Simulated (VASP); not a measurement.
Set up this calculation in VASP 6.6.1, as the native input.

- Task: single point
- Functional: PBE
- Potentials or basis: VASP PAW PBE potentials, release 64 (In_d, As)
- Cutoff: 520 eV
- k mesh: 6 × 4 × 4
- Occupations: gaussian, width 0.2 eV
- Spin: no spin polarisation
- Dipole correction: no
- Further INCAR settings: ALGO = Normal; EDIFF = 1e-06; NBANDS = 46

The structure of InAs lies in POSCAR:

```
InAs
1.0
    3.0964621879      3.0963910721      0.0001620348
    3.0949674491     -3.0945358465      6.1807052993
    3.0930918397     -3.0934807522     -6.1793044973
In As
4 4
Direct
    0.5001486328      0.0000643741      0.5000661452
   -0.0000765152      0.4999722986      0.4998629261
   -0.0002507899     -0.0000495683      0.9999700509
    0.5002112364      0.5000543614      0.9999616064
    0.4997681158      0.1250228434      0.8751259770
    0.0001654207      0.6249395345      0.8749385045
    0.0001014779      0.1249595141      0.3750522244
    0.4999324216      0.6250366422      0.3750225652
```

These files were run (other wordings do the same):

INCAR

```
SYSTEM = InAs
ALGO     = Normal         ! electronic algorithm
EDIFF    = 1E-6           ! SCF threshold, eV
ENCUT    = 520            ! plane-wave cutoff, eV
GGA      = PE             ! functional
ISIF     = 2              ! what is computed and relaxed
ISMEAR   = 0              ! smearing method
LASPH    = .TRUE.         ! aspherical terms in the spheres
LCHARG   = .FALSE.        ! write CHGCAR
LREAL    = .FALSE.        ! projectors in reciprocal space
LWAVE    = .FALSE.        ! write WAVECAR
NBANDS   = 46             ! bands
NELM     = 80             ! most SCF steps
PREC     = Accurate       ! precision mode
SIGMA    = 0.2            ! smearing width, eV
```

KPOINTS

```
k-points
0
G
  6 4 4
  0 0 0
```

Potentials or basis: VASP PAW PBE potentials, release 64 (In_d, As).

Launch:

```sh
$ cat potpaw_PBE.64/In_d/POTCAR potpaw_PBE.64/As/POTCAR > POTCAR
$ mpirun -np 1 vasp_std > vasp.out
```

It gave:

```
Pressure               : 0.1 GPa
Band gap on the k mesh : 0.01 eV
```

Caveat: the smearing spreads over this small gap; semilocal functionals underestimate gaps, and a narrow one can read as zero; spin-orbit coupling is left out, which moves the levels of the heavy elements.

Wall time 15 min on 1 thread of Intel Xeon 8259CL (shared host), peak memory 0.6 GiB.
